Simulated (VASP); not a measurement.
The system is PbS.

```xyz
4
Lattice="2.0800 -5.9913 0.0000 2.0800 5.9913 0.0000 0.0000 0.0000 4.2793" Properties=species:S:1:pos:R:3 pbc="T T T"
Pb    2.0800    4.4268    1.0698
Pb    2.0800   -4.4268    3.2095
S     2.0800    1.7399    1.0698
S     2.0800   -1.7399    3.2095
```

| Quantity | Value |
| --- | --- |
| Program | VASP 6.6.1 |
| Task | relaxation of cell and atoms |
| Functional | BLYP |
| Dispersion | D4 |
| Potentials or basis | VASP PAW PBE potentials, release 64 (Pb_d, S) |
| Cutoff | 600 eV |
| k mesh | 7 × 7 × 6 |
| Occupations | fermi-dirac, width 0.05 eV |
| Spin | no spin polarisation |

At the start: pressure 1.0 GPa; volume 26.66 Å³/atom.

**Question.** How do energy, volume and symmetry change on relaxing?

**Answer.** Over 41 steps the energy falls by 37.5 meV/atom and the volume is 28.46 Å³/atom (+6.7 %); space group Cmcm (No. 63, to 0.1 Å) before and after.

The path:
```
step  energy change (eV)  largest force (eV/Å)  pressure (GPa)  volume (Å³)
   1              0.0000                0.2541            1.00       106.65
   3             -0.0316                0.3407            3.22       111.14
   5             -0.0928                0.5712            3.05       113.92
   7             -0.0926                0.5158           -2.06       115.86
   9             -0.1034                0.5192           -0.05       114.94
  11             -0.1353                0.3106            0.01       114.42
  13             -0.1431                0.1337            0.07       114.05
  15             -0.1444                0.1040           -0.03       114.09
  17             -0.1473                0.0146           -0.67       114.66
  19             -0.1483                0.0391            0.03       114.26
  21             -0.1484                0.0394            0.01       114.26
  23             -0.1490                0.0465            0.04       114.16
  25             -0.1492                0.0524            0.08       114.09
  27             -0.1494                0.0358           -0.18       114.19
  29             -0.1497                0.0206            0.05       114.08
  31             -0.1498                0.0106            0.02       114.09
  33             -0.1498                0.0132           -0.08       114.12
  35             -0.1498                0.0112           -0.04       114.09
  37             -0.1500                0.0079            0.10       113.88
  39             -0.1500                0.0123           -0.04       113.91
  41             -0.1501                0.0053            0.02       113.83
```

Final structure:
```cif
data_structure
_symmetry_space_group_name_H-M 'P 1'
_symmetry_Int_Tables_number 1
_cell_length_a 6.3968
_cell_length_b 6.3968
_cell_length_c 4.4480
_cell_angle_alpha 90.000
_cell_angle_beta 90.000
_cell_angle_gamma 141.285
_cell_volume 113.83
loop_
_atom_site_label
_atom_site_type_symbol
_atom_site_fract_x
_atom_site_fract_y
_atom_site_fract_z
_atom_site_occupancy
Pb1 Pb 0.13313 0.86687 0.25000 1
Pb2 Pb 0.86687 0.13313 0.75000 1
S1 S 0.35930 0.64070 0.25000 1
S2 S 0.64070 0.35930 0.75000 1
```

Caveat: the PAW data sets were made with another functional, which shifts forces and pressure a little.

The BLYP+D4 cell relaxation behind this (4 atoms in its input) took 64 min on one MPI rank of Intel Xeon 6975P-C (Granite Rapids). Command: `mpirun -np 1 vasp_std > vasp.out`. The host was shared with other jobs.
